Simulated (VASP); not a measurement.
BN: single point with PBE

The system is BN, a slab with vacuum.

```
B N
1.0
     2.50400    0.00000    0.00000
    -1.25200    2.16853    0.00000
     0.00000    0.00000   15.00000
B N
1 1
Direct
  0.33333 0.66667 0.50000
  0.66667 0.33333 0.50000
```

- Program: VASP 6.6.1
- Task: single point
- Functional: PBE
- Potentials or basis: VASP PAW PBE potentials, release 64 (B, N)
- Cutoff: 520 eV
- k mesh: 6 × 6 × 1
- Occupations: gaussian, width 0.01 eV
- Spin: no spin polarisation
- Dipole correction: no
- Further INCAR settings: ALGO = Normal; EDIFF = 1e-06; NBANDS = 11; NELMDL = -8

```yaml
Band_gap_on_the_k_mesh: 4.67 eV, indirect (least direct gap 4.69 eV)
```

Levels at points of the mesh, in eV from the valence-band top:
```tsv
k point	band 2	band 3	band 4	band 5	band 6	band 7
(0.00, 0.00, 0.00)	-5.25	-1.34	-1.34	4.67	5.68	6.21
(0.50, 0.00, 0.00)	-8.89	-4.14	-0.91	4.80	9.75	12.48
```

Run time: 22 s on 1 thread of AMD EPYC 7R13 (shared host), peak memory 0.15 GiB.

Caveat: the k points lie up to 0.48 Å⁻¹ apart.
